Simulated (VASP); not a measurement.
Input of a VASP 6.6.1 run:

The input INCAR:

```
PREC = Accurate
ENCUT = 600
EDIFF = 1E-6
ISMEAR = 0
SIGMA = 0.2
LREAL = F
LASPH = T
NELM = 120
ALGO = Normal
ISIF = 2
LWAVE = F
LCHARG = T
GGA = PE
LELF = T
LVHAR = T
NBANDS = 20
GGA_COMPAT = F
```

Contents of KPOINTS:

```
regular mesh
0
Gamma
  4 4 2
```

The input POSCAR:

```
Mg5Se2
1.0
    5.1716172986     -0.0000000031      0.0000000000
   -2.5858086466      4.4787519607      0.0000000000
    0.0000000000      0.0000000000      8.3496651486
Mg Se
5 2
Direct
    0.3333333333      0.6666666667      0.3247492413
    0.3333333333      0.6666666667      0.6752507587
    0.6666666667      0.3333333333      0.6752507587
    0.6666666667      0.3333333333      0.3247492413
    0.0000000000      0.0000000000      0.0000000000
    0.3333333333      0.6666666667      0.0000000000
    0.6666666667      0.3333333333      0.0000000000
```

Potentials or basis: VASP PAW PBE potentials, release 64 (Mg, Se).

Command:

```sh
$ cat potpaw_PBE.64/Mg/POTCAR potpaw_PBE.64/Se/POTCAR > POTCAR
$ mpirun -np 1 vasp_std > vasp.out
```

**Question.** Predict the pressure.

**Answer.** 0.2 GPa.

**Question.** What does it give for the band gap on the k mesh?

**Answer.** Zero (bands 11 and 12 overlap by 0.41 eV).

Forces in eV/Å, atoms in the order of the input:
```
Mg   0.000  0.000 -0.039
Mg   0.000  0.000  0.039
Mg   0.000  0.000  0.039
Mg   0.000  0.000 -0.039
Mg   0.000  0.000  0.000
Se   0.000  0.000  0.000
Se   0.000  0.000  0.000
```

Caveat: the k points lie up to 0.38 Å⁻¹ apart; semilocal functionals underestimate gaps, and a narrow one can read as zero.

Cost: the PBE single point behind this (7 atoms in its input) needed 74 s of wall time on one MPI rank of Intel Xeon (Emerald Rapids). The host was shared with other jobs, which can slow a run.
